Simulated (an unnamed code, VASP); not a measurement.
One calculation of TiCo3, two programs

Contents of INCAR:

```
PREC = Accurate
ENCUT = 600
EDIFF = 1E-6
ISMEAR = 0
SIGMA = 0.1
LREAL = F
LASPH = T
NELM = 200
ALGO = Normal
ISIF = 2
LWAVE = F
LCHARG = F
ISPIN = 2
MAGMOM = 0 3 3 3
LORBIT = 11
LMAXMIX = 4
GGA = PS
NBANDS = 32
GGA_COMPAT = F
```

KPOINTS

```
regular mesh
0
Gamma
  6 6 6
```

POSCAR

```
TiCo3
1.0
    3.5710000000      0.0000000000      0.0000000000
    0.0000000000      3.5710000000      0.0000000000
    0.0000000000      0.0000000000      3.5710000000
Ti Co
1 3
Direct
    0.0000000000      0.0000000000      0.0000000000
    0.0000000000      0.5000000000      0.5000000000
    0.5000000000      0.0000000000      0.5000000000
    0.5000000000      0.5000000000      0.0000000000
```

Input for the unnamed code:

```yaml
crystal:
  lattice:
    - [3.571, 0.0, 0.0]
    - [0.0, 3.571, 0.0]
    - [0.0, 0.0, 3.571]
  atoms:
    - { symbol: Ti, position: [0.0, 0.0, 0.0] }
    - { symbol: Co, position: [0.0, 0.5, 0.5], spin: 3.0 }
    - { symbol: Co, position: [0.5, 0.0, 0.5], spin: 3.0 }
    - { symbol: Co, position: [0.5, 0.5, 0.0], spin: 3.0 }
basis:
  ecutwfc: 420
kpoints:
  mp_grid: { grid: [6, 6, 6] }
hamiltonian:
  xc: pbesol
scf:
  occupations: { method: gaussian, width: 0.1 }
  lower_state_search: "off"
output:
  forces: true
  stress: true
  eigenvalues: true
  populations: true
magnetization:
  spin_polarized: true
```

Alike in both runs: task single point; functional PBEsol; k mesh 6 × 6 × 6; occupations gaussian, width 0.1 eV; collinear spin.

```csv
,VASP,unnamed code
version,VASP 6.6.1,unnamed code
potentials or method,"VASP PAW PBE potentials, release 64 (Ti_sv, Co)","scalar-relativistic, plane waves, PAW"
plane-wave cutoff (eV),600,420
valence electrons in the cell,39,63
```

The unnamed code gave:

* gap on the k mesh at the Fermi level (eV): none
* pressure (GPa): -3.5
* net moment per atom (μB): 0.66
* size of the moment on the site where the two differ most (μB): 1.05

**Question.** What did VASP give for the same quantities?

**Answer.** gap on the k mesh at the Fermi level (eV): none; pressure (GPa): -7.0; net moment per atom (μB): 0.09; size of the moment on the site where the two differ most (μB): 0.14.

The net moments are unlike, so the other rows may belong to different states. VASP's potentials were made for PBE, not for PBEsol. Site moments also hang on the region over which each program counts them. A gap of «none» marks a metal or a gap that the smearing closes. VASP's potentials hold 39 valence electrons a cell and the unnamed code's 63, so a difference there can come from the potentials and not from the codes.

How long it took:

|  | unnamed code | VASP |
| --- | --- | --- |
| wall time | 6.6 s | not given |
| run on | 1 thread | 1 core |
| processor | Arm Neoverse V1 | virtual AMD Turin |
| launch command | `dft run input.yaml --threads 1 --pin off --max-ram 2560MiB --backend cpu --events-out ev --progress --plain --runs-dir out` | `mpirun -np 1 vasp_std > vasp.out` |

Each run was timed once on a shared host, so it is rough. A run may also have computed things that aren't shown. The unnamed code was a development build. These times show the scale of the cost.
